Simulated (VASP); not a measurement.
# ZnGaSiH (P3m1) in VASP: single point with PBE

Aim: the single point of ZnGaSiH with PBE.

All numbers are computed with VASP 6.6.1; they aren't measurements. Logs are shortened: lines on timing, memory, paths and dates and some standing lists are left out, and cuts for length are marked.

**1. The cell of the first run**

It takes space group P3m1 (No. 156, trigonal). Conventional cell: a = 3.724 Å, b = 3.724 Å, c = 5.561 Å, α = 90.00°, β = 90.00°, γ = 120.00°. Within 3.8 Å of Zn (site symmetry 3m) lie 3 H at 2.48 Å and 3 Si at 2.56 Å and 6 Ga at 3.43 to 3.60 Å and 6 Zn at 3.72 Å. Within 2.2 Å of H (site symmetry 3m) lie 1 Ga at 1.65 Å. Within 3.4 Å of Si (site symmetry 3m) lie 3 Ga at 2.51 Å and 3 Zn at 2.56 Å and 3 H at 3.39 Å. Within 2.2 Å of Ga (site symmetry 3m) lie 1 H at 1.65 Å.

**2. Single point, PBE**

INCAR reads:

```
PREC     = Accurate       # precision mode
ENCUT    = 500            # plane-wave cutoff, eV
EDIFF    = 1E-6           # SCF threshold, eV
ISMEAR   = 0              # smearing method
SIGMA    = 0.2378         # smearing width, eV
LREAL    = F              # projectors in reciprocal space
LASPH    = T              # aspherical terms in the spheres
NELM     = 120            # most SCF steps
ALGO     = Normal         # electronic algorithm
ISIF     = 2              # what is computed and relaxed
LWAVE    = F              # write WAVECAR
LCHARG   = F              # write CHGCAR
GGA      = PE             # functional
NBANDS   = 23             # bands
GGA_COMPAT= F
```

KPOINTS reads:

```
Automatic mesh
0
Gamma
  5 5 4
```

POSCAR reads:

```
ZnGaSiH
1.0
    3.7240131249     -0.0000002807      0.0000000000
   -1.8620063194      3.2250901106      0.0000000000
    0.0000000000      0.0000000000      5.5605304529
Zn H Si Ga
1 1 1 1
Direct
    0.0000000000      0.0000000000      0.0915140305
    0.6666666667      0.3333333333      0.8688773472
    0.3333333333      0.6666666667      0.3408178977
    0.6666666667      0.3333333333      0.5724907246
```

Potentials or basis: VASP PAW PBE potentials, release 64 (Zn, H, Si, Ga_d).

Started as:

```console
cat potpaw_PBE.64/Zn/POTCAR potpaw_PBE.64/H/POTCAR potpaw_PBE.64/Si/POTCAR potpaw_PBE.64/Ga_d/POTCAR > POTCAR
mpirun -np 1 vasp_std > vasp.out
```

OUTCAR:

```text
PREC = Accurate
   ENCUT = 500
   EDIFF = 1E-6
   ISMEAR = 0
   LREAL = F
   LASPH = T
   NELM = 120
   ISIF = 2
   GGA = PE

 ion  position               nearest neighbor table
   1  0.000  0.000  0.092-   3 2.56   3 2.56   3 2.56
   2  0.667  0.333  0.869-   4 1.65
   3  0.333  0.667  0.341-   4 2.51   4 2.51   4 2.51   1 2.56   1 2.56   1 2.56
   4  0.667  0.333  0.572-   2 1.65   3 2.51   3 2.51   3 2.51

  LATTYP: Found a hexagonal cell.
 ALAT       =     3.7240131249
 C/A-ratio  =     1.4931554391

  Lattice vectors:

 A1 = (   3.7240131249,  -0.0000002807,   0.0000000000)
 A2 = (  -1.8620063194,   3.2250901106,   0.0000000000)
 A3 = (   0.0000000000,   0.0000000000,   5.5605304529)

Analysis of symmetry for initial positions (statically):
=====================================================================
 Subroutine PRICEL returns:
 Original cell was already a primitive cell.

 Routine SETGRP: Setting up the symmetry group for a
 hexagonal supercell.

 Subroutine GETGRP returns: Found  6 space group operations
 (whereof  6 operations were pure point group operations)
 out of a pool of 24 trial point group operations.

The static configuration has the point symmetry C_3v.

Analysis of symmetry for dynamics (positions and initial velocities):
=====================================================================
 Subroutine PRICEL returns:
 Original cell was already a primitive cell.

 Routine SETGRP: Setting up the symmetry group for a
 hexagonal supercell.

 Subroutine GETGRP returns: Found  6 space group operations
 (whereof  6 operations were pure point group operations)
 out of a pool of 24 trial point group operations.

The dynamic configuration has the point symmetry C_3v.

 Subroutine INISYM returns: Found  6 space group operations
 (whereof  6 operations are pure point group operations),
 and found     1 'primitive' translations

----------------------------------------------------------------------------------------

                                     Primitive cell

  volume of cell :      66.7835

  direct lattice vectors                    reciprocal lattice vectors
     3.724013125 -0.000000281  0.000000000     0.268527529  0.155034414  0.000000000
    -1.862006319  3.225090111  0.000000000     0.000000023  0.310068869  0.000000000
     0.000000000  0.000000000  5.560530453     0.000000000  0.000000000  0.179838958
[... 79 lines left out ...]
   NELM   =    120;   NELMIN=  2; NELMDL= -5     # of ELM steps
   EDIFF  = 0.1E-05   stopping-criterion for ELM
   LREAL  =      F    real-space projection
   EDIFFG = 0.1E-04   stopping-criterion for IOM
   NSW    =      0    number of steps for IOM
   IBRION =     -1    ionic relax: 0-MD 1-quasi-New 2-CG
   NFREE  =      0    steps in history (QN), initial steepest desc. (CG)
   ISIF   =      2    stress and relaxation
   ISYM   =      2    0-nonsym 1-usesym 2-fastsym
   POTIM  = 0.5000    time-step for ionic-motion
   TEBEG  =    0.0;   TEEND  =   0.0 temperature during run
   PSTRESS=    0.0 pullay stress
   NELECT =      30.0000    total number of electrons
   NUPDOWN=      -1.0000    fix difference up-down
   EMIN   =  10.00;   EMAX   =-10.00  energy-range for DOS
   EFERMI =   0.00;   METHOD = LEGACY
   ISMEAR =     0;   SIGMA  =   0.24  broadening in eV -4-tet -1-fermi 0-gaus
   EFERMI_NEDOS =   21; number of points for ismear=-14 and -15
   IALGO  =     38    algorithm
   IMIX   =      4    mixing-type and parameters
     AMIX     =   0.40;   BMIX     =  1.00
     AMIX_MAG =   1.60;   BMIX_MAG =  1.00
  volume/ion in A,a.u.               =      16.70       112.67
  Fermi-wavevector in a.u.,A,eV,Ry     =   1.253792  2.369323 21.388282  1.571994
  Thomas-Fermi vector in A             =   2.387628
   LORBIT       =      0    0 simple, 1 ext, 2 COOP (PROOUT), +10 PAW based schemes
   GGA     = PE    functional components
   LHFCALC =     F    Hartree Fock is set to
   AEXX    =    0.0000 exact exchange contribution
   IVDW    =     0    specifies the selected vdW correction
   LEPSILON=     F    determine dielectric tensor
   LRPA    =     F    only Hartree local field effects (RPA)
 non-spin polarized calculation
 Gauss-broadening in eV      SIGMA  =   0.24
  energy-cutoff  :      500.00
  volume of cell :       66.78
 maximum number of plane-waves:      1713
 NGX is ok and might be reduce to    28
   NGX = 13   NGY = 13   NGZ = 21

 number of electron      29.9999997 magnetization

 Free energy of the ion-electron system (eV)
  ---------------------------------------------------
  ext. energy  EPLUGINS =         0.00000000
  ---------------------------------------------------
  free energy    TOTEN  =       -11.40750673 eV

  energy without entropy =      -11.37482142  energy(sigma->0) =      -11.39116408

 E-fermi :   3.3439     XC(G=0):  -9.7543

 val. band max:        3.3173962457   @ k =   0.4000   0.2000   0.2500
 cond. band min:       3.3735677814   @ k =  -0.0000   0.4000   0.2500
 fundamental gap:      0.0561715357
 Fermi energy:         3.3438875063

 k-point     1 :       0.0000    0.0000    0.0000
  band No.  band energies     occupation
      1     -11.3758      2.00000
      2     -11.3591      2.00000
      3     -11.3591      2.00000
      4     -11.2833      2.00000
      5     -11.2833      2.00000
      6      -7.4557      2.00000
[... 431 lines left out ...]
     22      11.3699      0.00000
     23      12.4631      0.00000

------------------------ aborting loop because EDIFF is reached ----------------------------------------

  FORCE on cell =-STRESS in cart. coord.  units (eV):
  Direction    XX          YY          ZZ          XY          YZ          ZX
  --------------------------------------------------------------------------------------
  -------------------------------------------------------------------------------------
  Total        0.0163303      0.0163303     -0.0009608     -0.0000000      0.0000000      0.0000000
  in kB        0.3917751      0.3917751     -0.0230507     -0.0000000      0.0000000      0.0000000
  external PRESSURE =       0.2534998 kB  Pullay stress =       0.0000000 kB

 VOLUME and BASIS-vectors are now :
 -----------------------------------------------------------------------------
  energy-cutoff  :      500.00
  volume of cell :       66.78
      direct lattice vectors                 reciprocal lattice vectors
     3.724013125 -0.000000281  0.000000000     0.268527529  0.155034414  0.000000000
    -1.862006319  3.225090111  0.000000000     0.000000023  0.310068869  0.000000000
     0.000000000  0.000000000  5.560530453     0.000000000  0.000000000  0.179838958

 POSITION                                       TOTAL-FORCE (eV/Angst)
 -----------------------------------------------------------------------------------
      0.00000      0.00000      0.50887        -0.000000     -0.000000     -0.007682
      1.86201      1.07503      4.83142        -0.000000     -0.000000     -0.006065
      0.00000      2.15006      1.89513        -0.000000     -0.000000      0.009064
      1.86201      1.07503      3.18335         0.000000      0.000000      0.004683
 -----------------------------------------------------------------------------------
    total drift:                                0.000002     -0.000001      0.000113

  FREE ENERGIE OF THE ION-ELECTRON SYSTEM (eV)
  ---------------------------------------------------
  free  energy   TOTEN  =       -11.4075067317 eV

  energy  without entropy=      -11.3748214187  energy(sigma->0) =      -11.39116408
```

stdout:

```text
POSCAR found type information on POSCAR ZnH SiGa
 POSCAR found :  4 types and       4 ions
 scaLAPACK will be used
 LDA part: xc-table for (Slater+PW92), standard interpolation
 POSCAR, INCAR and KPOINTS ok, starting setup
 FFT: planning ... GRIDC
 FFT: planning ... GRID_SOFT
 FFT: planning ... GRID
 WAVECAR not read
 entering main loop
```

It took 44 s on 1 thread of Intel Xeon 8481C, shared host; peak memory 0.18 GiB.

Results:

- Free energy: -11.4075 eV
- Pressure: 0.0 GPa
- Largest force: 0.009 eV/Å
- Band gap on the k mesh: zero (bands 15 and 16 overlap by 2.08 eV)

Forces on the atoms (eV/Å):
```
Zn   0.000  0.000 -0.008
H    0.000  0.000 -0.006
Si   0.000  0.000  0.009
Ga   0.000  0.000  0.005
```

Caveat: the k points lie up to 0.39 Å⁻¹ apart, too coarse for converged energies and pressures of a metal.

The gap in the log of VASP goes by the Fermi energy; the results here count the filled bands.